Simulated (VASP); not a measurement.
# Zn33S32 (a cell with a defect) in VASP: a series of runs

Aim: see how the results for Zn33S32 (a cell with a defect) move with the level of theory and the settings. Levels: PBEsol, HSE06. Tasks: single point.

Program: VASP 6.6.1. These are calculated values, not measurements. Logs are shortened: lines on timing, memory, paths and dates and some standing lists are left out, and cuts for length are marked.

### Step 1. The cell of the first run

The cell holds a defect, 65 atoms: a = 10.713 Å, b = 10.713 Å, c = 10.713 Å, α = 90.00°, β = 90.00°, γ = 90.00°.

### Step 2. Single point, PBEsol, collinear spin

Input file INCAR:

```
PREC     = Accurate       # precision mode
ENCUT    = 400            # plane-wave cutoff, eV
EDIFF    = 1E-6           # SCF threshold, eV
ISMEAR   = -1             # smearing method
SIGMA    = 0.05           # smearing width, eV
LREAL    = Auto         
LASPH    = T              # aspherical terms in the spheres
NELM     = 200            # most SCF steps
ALGO     = Normal         # electronic algorithm
ISIF     = 2              # what is computed and relaxed
LWAVE    = F              # write WAVECAR
LCHARG   = F              # write CHGCAR
ISPIN    = 2              # spin polarisation
MAGMOM   = 0 0 0 0 0 0 0.091 0.091 0 0 0 0 0 0 0 0 0 0 0 0.091 0 0 0 0.091 0 0 0 0 0 0.091 0 0.091 0.091 0 0 0 0 0 0 0 0.091 0 0.091 0 0 0 0 0 0 0 0 0 0.091 0 0 0 0 0 0 0 0 0 0.091 0 0 # initial moments
LORBIT   = 11             # projections on sites
GGA      = PS             # functional
NELECT   = 587.0        
ISYM     = -1           
NBANDS   = 336            # bands
GGA_COMPAT= F            
KPAR     = 1
```

Input file KPOINTS:

```
explicit points
1
Reciprocal
  0.25000000   0.25000000   0.25000000 1
```

Input file POSCAR:

```
Zn33S32
1.0
   10.7125360000      0.0000000000      0.0000000000
    0.0000000000     10.7125360000      0.0000000000
    0.0000000000      0.0000000000     10.7125360000
Zn S
33 32
Direct
    0.9997120000      0.0001630000      0.0002900000
    0.0003220000      0.0007400000      0.4993730000
    0.9993580000      0.5001460000      0.0005750000
    0.9992800000      0.5002720000      0.4989570000
    0.4997610000      0.9997080000      0.0005580000
    0.4998270000      0.9997300000      0.4989260000
    0.4995920000      0.4997340000      0.0079760000
    0.5008980000      0.5011950000      0.4896310000
    0.2487520000      0.2491180000      0.0005940000
    0.2433400000      0.2438110000      0.4934470000
    0.2405430000      0.7582360000      0.0077810000
    0.2486570000      0.7508400000      0.4987050000
    0.7577880000      0.2407680000      0.0078520000
    0.7505030000      0.2490660000      0.4986820000
    0.7506360000      0.7510180000      0.0006370000
    0.7578340000      0.7581560000      0.4904810000
    0.2493930000      0.0008160000      0.2504630000
    0.2489050000      0.9997560000      0.7499360000
    0.2487950000      0.5003670000      0.2493440000
    0.2396220000      0.5012150000      0.7509180000
    0.7502900000      0.0000980000      0.2499130000
    0.7504690000      0.9996450000      0.7497850000
    0.7504940000      0.5001260000      0.2492570000
    0.7579560000      0.4997420000      0.7495570000
    0.0003790000      0.2497120000      0.2503150000
    0.9992660000      0.2493020000      0.7499150000
    0.9997240000      0.7507660000      0.2498920000
    0.9992850000      0.7509290000      0.7498150000
    0.4999420000      0.2493400000      0.2492620000
    0.5008750000      0.2399630000      0.7507890000
    0.4997430000      0.7509150000      0.2494010000
    0.4994800000      0.7584020000      0.7493650000
    0.5022950000      0.5025700000      0.7522330000
    0.1243040000      0.1246350000      0.1250910000
    0.1240810000      0.1244520000      0.6255190000
    0.1226550000      0.6245030000      0.1260160000
    0.1229440000      0.6262080000      0.6233130000
    0.6239910000      0.1230590000      0.1260250000
    0.6258730000      0.1232690000      0.6231050000
    0.6254260000      0.6259520000      0.1251050000
    0.6303900000      0.6306150000      0.6169610000
    0.3732480000      0.3736510000      0.1254290000
    0.3714480000      0.3716990000      0.6213420000
    0.3745730000      0.8763190000      0.1259490000
    0.3731070000      0.8757360000      0.6231660000
    0.8758560000      0.3749370000      0.1259030000
    0.8753290000      0.3735780000      0.6231880000
    0.8748630000      0.8752120000      0.1249400000
    0.8758640000      0.8762670000      0.6246740000
    0.3755040000      0.1246410000      0.3741690000
    0.3732070000      0.1234140000      0.8758270000
    0.3731180000      0.6261220000      0.3729960000
    0.3670610000      0.6306700000      0.8803000000
    0.8750720000      0.1246340000      0.3742190000
    0.8759290000      0.1230840000      0.8739150000
    0.8758930000      0.6242620000      0.3727520000
    0.8751020000      0.6257720000      0.8755310000
    0.1240340000      0.3758620000      0.3741840000
    0.1229090000      0.3735370000      0.8757790000
    0.1242450000      0.8755940000      0.3743600000
    0.1227420000      0.8765130000      0.8739760000
    0.6258440000      0.3735510000      0.3729320000
    0.6303320000      0.3672360000      0.8802810000
    0.6239090000      0.8763270000      0.3728320000
    0.6254240000      0.8754640000      0.8755200000
```

Potentials or basis: VASP PAW PBE potentials, release 64 (Zn, S).

Launch:

```sh
> cat potpaw_PBE.64/Zn/POTCAR potpaw_PBE.64/S/POTCAR > POTCAR
> mpirun -np 4 vasp_std > vasp.out
```

OUTCAR:

```text
PREC = Accurate
   ENCUT = 400
   EDIFF = 1E-6
   ISMEAR = -1
   LREAL = Auto
   LASPH = T
   NELM = 200
   ISIF = 2
   ISPIN = 2
   LORBIT = 11
   GGA = PS
   NELECT = 587.0
   ISYM = -1

 ion  position               nearest neighbor table
   1  1.000  0.000  0.000-  61 2.31  55 2.31  34 2.31  48 2.32
   2  0.000  0.001  0.499-  35 2.31  60 2.31  49 2.31  54 2.32
   3  0.999  0.500  0.001-  36 2.31  46 2.31  57 2.32  59 2.32
   4  0.999  0.500  0.499-  56 2.31  58 2.31  37 2.31  47 2.32
   5  0.500  1.000  0.001-  38 2.31  44 2.31  65 2.32  51 2.32
   6  0.500  1.000  0.499-  64 2.31  39 2.31  50 2.31  45 2.32
   7  0.500  0.500  0.008-  40 2.28  42 2.29  63 2.42  53 2.42  33 2.74
   8  0.501  0.501  0.490-  62 2.29  52 2.29  41 2.39  43 2.42  33 2.81
   9  0.249  0.249  0.001-  34 2.31  42 2.31  51 2.32  59 2.32
  10  0.243  0.244  0.493-  58 2.29  50 2.29  35 2.30  43 2.37
  11  0.241  0.758  0.008-  36 2.29  61 2.29  44 2.29  53 2.36
  12  0.249  0.751  0.499-  60 2.31  45 2.31  52 2.32  37 2.32
  13  0.758  0.241  0.008-  38 2.29  55 2.29  46 2.29  63 2.36
  14  0.751  0.249  0.499-  54 2.31  47 2.31  39 2.32  62 2.32
  15  0.751  0.751  0.001-  48 2.31  40 2.32  65 2.32  57 2.32
  16  0.758  0.758  0.490-  56 2.29  64 2.29  49 2.29  41 2.36
  17  0.249  0.001  0.250-  50 2.31  44 2.31  60 2.31  34 2.31
  18  0.249  1.000  0.750-  61 2.31  51 2.31  35 2.31  45 2.32
  19  0.249  0.500  0.249-  36 2.31  52 2.31  58 2.31  42 2.32
  20  0.240  0.501  0.751-  59 2.29  37 2.29  53 2.39  43 2.42  33 2.81
  21  0.750  0.000  0.250-  64 2.31  38 2.31  54 2.31  48 2.32
  22  0.750  1.000  0.750-  55 2.31  49 2.31  39 2.32  65 2.32
  23  0.750  0.500  0.249-  56 2.31  46 2.31  62 2.32  40 2.32
  24  0.758  0.500  0.750-  57 2.28  47 2.29  63 2.42  41 2.42  33 2.74
  25  0.000  0.250  0.250-  58 2.31  46 2.31  34 2.31  54 2.31
  26  0.999  0.249  0.750-  55 2.31  59 2.31  35 2.31  47 2.32
  27  1.000  0.751  0.250-  36 2.31  56 2.31  60 2.31  48 2.31
  28  0.999  0.751  0.750-  61 2.31  49 2.31  37 2.32  57 2.32
  29  0.500  0.249  0.249-  38 2.31  62 2.31  50 2.31  42 2.32
  30  0.501  0.240  0.751-  51 2.29  39 2.29  63 2.39  43 2.42  33 2.81
  31  0.500  0.751  0.249-  64 2.31  44 2.31  40 2.32  52 2.32
  32  0.499  0.758  0.749-  65 2.28  45 2.29  53 2.42  41 2.42  33 2.74
  33  0.502  0.503  0.752-  53 2.42  41 2.42  63 2.42  43 2.43  24 2.74   7 2.74  32 2.74   8 2.81
                            30 2.81  20 2.81
  34  0.124  0.125  0.125-   9 2.31   1 2.31  25 2.31  17 2.31
  35  0.124  0.124  0.626-  10 2.30   2 2.31  18 2.31  26 2.31
  36  0.123  0.625  0.126-  11 2.29  27 2.31   3 2.31  19 2.31
  37  0.123  0.626  0.623-  20 2.29   4 2.31  28 2.32  12 2.32
  38  0.624  0.123  0.126-  13 2.29   5 2.31  21 2.31  29 2.31
  39  0.626  0.123  0.623-  30 2.29   6 2.31  14 2.32  22 2.32
  40  0.625  0.626  0.125-   7 2.28  15 2.32  31 2.32  23 2.32
  41  0.630  0.631  0.617-  16 2.36   8 2.39  24 2.42  32 2.42  33 2.42
  42  0.373  0.374  0.125-   7 2.29   9 2.31  29 2.32  19 2.32
  43  0.371  0.372  0.621-  10 2.37  30 2.42   8 2.42  20 2.42  33 2.43
  44  0.375  0.876  0.126-  11 2.29   5 2.31  31 2.31  17 2.31
[... 254 lines left out ...]
 cond. band min:       4.6352866260   @ k =   0.2500   0.2500   0.2500
 fundamental gap:      0.0956520878
 Fermi energy:         4.5874604739

 spin component 1

 k-point     1 :       0.2500    0.2500    0.2500
  band No.  band energies     occupation
      1     -10.9892      1.00000
      2     -10.7111      1.00000
      3     -10.6297      1.00000
      4     -10.6291      1.00000
      5     -10.4250      1.00000
      6     -10.3889      1.00000
[... 297 lines left out ...]
    304       6.3332      0.00000
    305       6.3481      0.00000
 Fermi energy:         4.5874604739

 spin component 2

 k-point     1 :       0.2500    0.2500    0.2500
  band No.  band energies     occupation
      1     -10.9732      1.00000
      2     -10.6971      1.00000
      3     -10.6222      1.00000
      4     -10.6217      1.00000
      5     -10.4168      1.00000
      6     -10.3810      1.00000
[... 297 lines left out ...]
    304       6.3392      0.00000
    305       6.3564      0.00000
 [bands above 305 left out]

------------------------ aborting loop because EDIFF is reached ----------------------------------------

  FORCE on cell =-STRESS in cart. coord.  units (eV):
  Direction    XX          YY          ZZ          XY          YZ          ZX
  --------------------------------------------------------------------------------------
  -------------------------------------------------------------------------------------
  Total       -0.2480736     -0.2468048     -0.2577871     -2.9396995     -2.9358939     -2.9326610
  in kB       -0.3233063     -0.3216528     -0.3359656     -3.8312160     -3.8262563     -3.8220429
  external PRESSURE =      -0.3269749 kB  Pullay stress =       0.0000000 kB

 VOLUME and BASIS-vectors are now :
 -----------------------------------------------------------------------------
  energy-cutoff  :      400.00
  volume of cell :     1229.35
      direct lattice vectors                 reciprocal lattice vectors
    10.712536000  0.000000000  0.000000000     0.093348578  0.000000000  0.000000000
     0.000000000 10.712536000  0.000000000     0.000000000  0.093348578  0.000000000
     0.000000000  0.000000000 10.712536000     0.000000000  0.000000000  0.093348578

 POSITION                                       TOTAL-FORCE (eV/Angst)
 -----------------------------------------------------------------------------------
     10.70945      0.00175      0.00311         0.001767      0.001390      0.005207
      0.00345      0.00793      5.34955        -0.003882      0.001910      0.005764
     10.70566      5.35783      0.00616         0.001511     -0.002238      0.001816
     10.70482      5.35918      5.34509         0.004536      0.003139      0.007248
      5.35371     10.70941      0.00598        -0.001320      0.001061      0.000004
      5.35441     10.70964      5.34476        -0.000878      0.000398      0.004356
[... 57 lines left out ...]
      6.68365      9.38768      3.99398        -0.006745      0.010160     -0.003462
      6.69988      9.37844      9.37904         0.001250      0.002958     -0.004350
 -----------------------------------------------------------------------------------
    total drift:                               -0.000509     -0.007444      0.007082

  FREE ENERGIE OF THE ION-ELECTRON SYSTEM (eV)
  ---------------------------------------------------
  free  energy   TOTEN  =      -245.1065138166 eV

  energy  without entropy=     -245.0474482685  energy(sigma->0) =     -245.07698104

 total charge

# of ion       s       p       d       tot
------------------------------------------
    1        0.537   0.513   9.800  10.850
    2        0.533   0.510   9.800  10.843
    3        0.533   0.507   9.800  10.840
    4        0.533   0.508   9.800  10.841
    5        0.533   0.507   9.800  10.840
    6        0.533   0.508   9.800  10.842
[... 57 lines left out ...]
   64        1.310   2.422   0.000   3.732
   65        1.308   2.421   0.000   3.729
--------------------------------------------------
tot         59.721  93.863 323.361 476.945

 magnetization (x)

# of ion       s       p       d       tot
------------------------------------------
    1        0.002   0.001   0.000   0.003
    2       -0.000   0.000   0.000   0.000
    3       -0.000  -0.000   0.000  -0.000
    4        0.000  -0.000   0.000   0.000
    5       -0.000  -0.000   0.000  -0.000
    6        0.000  -0.000   0.000   0.000
[... 57 lines left out ...]
   64        0.001   0.001   0.000   0.002
   65       -0.000  -0.000   0.000  -0.000
--------------------------------------------------
tot          0.162   0.103   0.007   0.272
```

Run time: 3.1 min. Hardware: 4 MPI ranks of AMD EPYC 9R45 (Zen 5), shared host; peak memory 0.44 GiB.

Results:

- Free energy: -245.1065 eV
- Largest force: 0.018 eV/Å
- Net moment: 0.44 μB per cell
- Site moments: Zn +0.00, -0.00, +0.01, +0.02, +0.09 (each value once); S +0.00, -0.00, +0.02, +0.01 (each value once) μB
- Valence electrons inside the program's atomic spheres: Zn 10.85, 10.84, 10.81, 10.82, 10.86, 10.87 (each value once); S 3.73, 3.70 (each value once)

Forces on the atoms (eV/Å):
```
Zn   0.002  0.001  0.005
Zn  -0.004  0.002  0.006
Zn   0.002 -0.002  0.002
Zn   0.005  0.003  0.007
Zn  -0.001  0.001  0.000
Zn  -0.001  0.000  0.004
Zn  -0.002  0.004  0.005
Zn  -0.009 -0.009 -0.007
Zn  -0.003  0.002  0.000
Zn  -0.004 -0.004 -0.001
Zn  -0.011  0.005  0.005
Zn  -0.004  0.003 -0.002
Zn   0.008 -0.007  0.004
Zn   0.005  0.000 -0.003
Zn   0.004  0.002  0.003
Zn   0.005  0.006 -0.008
Zn   0.001  0.001 -0.001
Zn   0.006  0.002 -0.001
Zn   0.001 -0.004 -0.001
Zn   0.003 -0.008 -0.008
Zn  -0.001 -0.002 -0.005
Zn   0.000  0.000  0.001
Zn  -0.001  0.002 -0.001
Zn   0.007  0.001 -0.004
Zn   0.000  0.002  0.002
Zn   0.002  0.000 -0.004
Zn   0.001 -0.002  0.004
Zn   0.001  0.002  0.005
Zn   0.000  0.000  0.005
Zn  -0.006 -0.004 -0.009
Zn  -0.005  0.001 -0.001
Zn  -0.001  0.001 -0.001
Zn  -0.006  0.000 -0.002
S    0.000  0.003 -0.003
S   -0.008  0.000  0.004
S    0.003 -0.014  0.007
S    0.000 -0.001 -0.010
S   -0.010 -0.003  0.011
S   -0.003  0.005  0.005
S    0.002 -0.008  0.004
S   -0.014 -0.006  0.005
S   -0.004  0.005 -0.007
S   -0.009  0.000 -0.001
S    0.014  0.006  0.009
S    0.008 -0.002  0.008
S    0.010  0.014  0.004
S   -0.006  0.001  0.007
S   -0.010 -0.001 -0.010
S    0.007  0.005  0.007
S    0.005 -0.011 -0.011
S   -0.002 -0.002  0.002
S    0.003  0.006  0.003
S    0.000 -0.009 -0.008
S    0.000  0.005  0.008
S    0.010 -0.001 -0.004
S    0.017 -0.002 -0.004
S    0.001  0.006 -0.003
S   -0.004  0.006 -0.014
S    0.007 -0.002  0.010
S    0.006 -0.013 -0.002
S   -0.004 -0.004 -0.007
S    0.001 -0.001  0.002
S   -0.009  0.003 -0.005
S   -0.007  0.010 -0.003
S    0.001  0.003 -0.004
```

Levels at points of the mesh, in eV from the Fermi level:
Spin up:
```csv
k point,band 291,band 292,band 293,band 294,band 295,band 296,band 297,band 298
"(0.25, 0.25, 0.25)",-2.78,-2.41,-2.41,-0.05,0.73,1.08,1.16,1.16
```
Spin down:
```
           k point  band 291  band 292  band 293  band 294  band 295  band 296
(0.25, 0.25, 0.25)     -2.78     -2.41     -2.41      0.05      0.74      1.10
```

Caveat: the cell carries a net charge on a neutralising background, which shifts energy and pressure; the cell is charged against a uniform background, so pressure and absolute levels hang on convention; the PAW data sets were made with another functional, which shifts forces and pressure a little.

[end of part 1 of 2]
